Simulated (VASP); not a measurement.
Write the native input for VASP 6.6.1 that does the following.

```yaml
Task: single point
Functional: r2SCAN
Potentials_or_basis: VASP PAW PBE potentials, release 64 (Al, N)
Cutoff: 660 eV
k_mesh: 5 × 5 × 3, shifted
Occupations: gaussian, width 0.01 eV
Spin: no spin polarisation
Dipole_correction: no
Further_INCAR_settings: ALGO = Normal; EDIFF = 1e-06; NBANDS = 16; ISYM = 0
```

Crystal: AlN.

```
Al N
1.0
     3.11300    0.00000    0.00000
    -1.55650    2.69594    0.00000
     0.00000    0.00000    4.98100
Al N
2 2
Direct
  0.33333 0.66667 0.00000
  0.66667 0.33333 0.50000
  0.33333 0.66667 0.38000
  0.66667 0.33333 0.88000
```

These files were run (other wordings do the same):

POSCAR

```
AlN
1.0
    3.1130000000      0.0000000000      0.0000000000
   -1.5565000000      2.6959370820      0.0000000000
    0.0000000000      0.0000000000      4.9810000000
Al N
2 2
Direct
    0.3333333333      0.6666666667      0.0000000000
    0.6666666667      0.3333333333      0.5000000000
    0.3333333333      0.6666666667      0.3800000000
    0.6666666667      0.3333333333      0.8800000000
```

INCAR.step1

```
PREC = Accurate ; ENCUT = 660
ISMEAR = 0 ; SIGMA = 0.01
LREAL = F ; LASPH = T
NELM = 120 ; NBANDS = 16
ISYM = 0 ; GGA = PE
ALGO = Normal ; EDIFF = 1E-5
LWAVE = T ; LCHARG = F
GGA_COMPAT = F
```

INCAR.step2

```
PREC = Accurate ; ENCUT = 660
EDIFF = 1E-6 ; ISMEAR = 0
SIGMA = 0.01 ; LREAL = F
LASPH = T ; NELM = 120
ALGO = Normal ; ISIF = 2
LWAVE = F ; LCHARG = T
METAGGA = R2SCAN ; LMIXTAU = T
LELF = T ; LVHAR = T
NBANDS = 16 ; ISYM = 0
ISTART = 1 ; GGA_COMPAT = F
```

KPOINTS

```
Automatic mesh
0
Gamma
  5 5 3
  0.5 0.5 0.5
```

Potentials or basis: VASP PAW PBE potentials, release 64 (Al, N).

The run is started by

```bash
$ cat potpaw_PBE.64/Al/POTCAR potpaw_PBE.64/N/POTCAR > POTCAR
$ cp INCAR.step1 INCAR
$ mpirun -np 1 vasp_std > vasp.out
$ cp INCAR.step2 INCAR
$ mpirun -np 1 vasp_std > vasp.out
```

Results of the run:

```json
{
 "Pressure": "-1.3 GPa",
 "Largest force": "0.121 eV/Å",
 "Band gap on the k mesh": "6.12 eV"
}
```

Caveat: the PAW data sets were made with another functional, which shifts forces and pressure a little; a shifted mesh leaves out Γ, where band edges can lie.

Run time: 11 min on 1 thread of Intel Xeon 8259CL (shared host), peak memory 0.21 GiB.
